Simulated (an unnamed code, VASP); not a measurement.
## Two plane-wave programs on AgBiPt3

```xyz
10
Lattice="6.2376 0.0000 0.0000 -3.1188 5.4020 0.0000 0.0000 -3.6013 5.9409" Properties=species:S:1:pos:R:3 pbc="T T T"
Pt    1.5432   -0.3092    3.7782
Pt   -0.5038    1.4911    3.7782
Pt    5.1982   -1.1819    3.7782
Pt    1.5756    2.1099    2.1627
Pt    3.6226    0.3096    2.1627
Pt   -2.0794    2.9825    2.1627
Bi    0.0000    3.6013    0.4155
Bi    3.1188   -1.8006    5.5254
Ag    0.0000    0.0000    1.3348
Ag    3.1188    1.8007    4.6061
```

Alike in both runs: functional PBE; k mesh 4 × 4 × 4; no spin polarisation.

The unnamed code relaxed the structure, and its values are those at the end. VASP's run is a single point on that final structure, the one shown.

|  | VASP | unnamed code |
| --- | --- | --- |
| version | VASP 6.6.1 | unnamed code |
| potentials or method | VASP PAW PBE potentials, release 64 (Pt, Bi_d, Ag), cutoff 500 eV | PAW plane waves |
| occupations | fermi-dirac, width 0.1 eV | fermi-dirac |
| valence electrons in the cell | 112 | 176 |

```csv
,VASP,unnamed code,unnamed code less VASP
pressure (GPa),1.4,1.5,+0.14
rms of the force components (eV/Å),0.011,0.011,+0.0006
```

VASP's potentials hold 112 valence electrons a cell and the unnamed code's 176, so a difference there can come from the potentials and not from the codes. The unnamed code's warnings: stress scf threshold loose, structure snapped to symmetry.

Neither program's run includes spin-orbit coupling.

Run times:

- unnamed code: 159 s of wall time on 2 threads of an Arm Neoverse V1, started by `dft run input.yaml --threads 2 --pin off --max-ram 3584MiB --backend cpu --events-out ev --progress --plain --runs-dir out`.

Each run was timed once on a shared host, so it is rough. The unnamed code's time covers its whole relaxation, of 12 steps. The unnamed code was a development build.
